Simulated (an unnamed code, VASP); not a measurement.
# TaAs in VASP and in the unnamed code

File INCAR:

```
PREC = Accurate ; ENCUT = 510
EDIFF = 1E-6 ; ISMEAR = -1
SIGMA = 0.02 ; LREAL = False
LASPH = True ; NELM = 120
ALGO = Normal ; ISIF = 2
LWAVE = False ; LCHARG = False
GGA = PE ; NBANDS = 36
GGA_COMPAT = False
```

File KPOINTS:

```
Automatic mesh
0
Gamma
  8 8 8
```

File POSCAR:

```
TaAs
1.0
   -1.7308657351      1.7308657351      5.8732723510
    1.7308657351     -1.7308657351      5.8732723510
    1.7308657351      1.7308657351     -5.8732723510
Ta As
2 2
Direct
    0.5001644894      1.0001644894      0.5000000000
    0.7501644894      0.7501644894      0.0000000000
    0.0824349306      0.5824349306      0.5000000000
    0.3324349306      0.3324349306      0.0000000000
```

Input for the unnamed code:

```yaml
crystal:
  lattice:
    - [-1.7308657351, 1.7308657351, 5.873272351]
    - [1.7308657351, -1.7308657351, 5.873272351]
    - [1.7308657351, 1.7308657351, -5.873272351]
  atoms:
    - { symbol: Ta, position: [0.5001644894, 1.0001644894, 0.5] }
    - { symbol: Ta, position: [0.7501644894, 0.7501644894, 0.0] }
    - { symbol: As, position: [0.0824349306, 0.5824349306, 0.5] }
    - { symbol: As, position: [0.3324349306, 0.3324349306, 0.0] }
kpoints:
  mp_grid: { grid: [8, 8, 8] }
hamiltonian:
  xc: pbe
scf:
  occupations: { method: fermi_dirac, width: 0.02 }
  n_extra_bands: 5
output:
  forces: true
  stress: true
  eigenvalues: true
```

Alike in both runs: task single point; functional PBE; k mesh 8 × 8 × 8; occupations fermi-dirac, width 0.02 eV; no spin polarisation.

|  | VASP | unnamed code |
| --- | --- | --- |
| version | VASP 6.6.1 | unnamed code |
| potentials or method | VASP PAW PBE potentials, release 64 (Ta_sv_GW, As_d) | plane waves, PAW |
| plane-wave cutoff (eV) | 510 | 420 |
| valence electrons in the cell | 56 | 56 |

|  | VASP | unnamed code | unnamed code less VASP |
| --- | --- | --- | --- |
| pressure (GPa) | -0.2 | 0.0 | +0.20 |
| traceless stress, the component that is largest in VASP (GPa) | 0.03 | 0.05 | +0.019 |

Spin-orbit coupling is off throughout.

Cost of the runs:

- unnamed code: 7.4 s of wall time on 2 threads of an Intel Xeon Platinum 8259CL (Skylake/Cascade Lake), started by `dft run input.yaml --threads 2 --pin off --max-ram 3686MiB --backend cpu --events-out ev --progress --plain --runs-dir out`.

Each time is that of a single run on a shared host, so it is rough. A run may also have computed things that aren't shown. The unnamed code was a development build. These times show the scale of the cost.
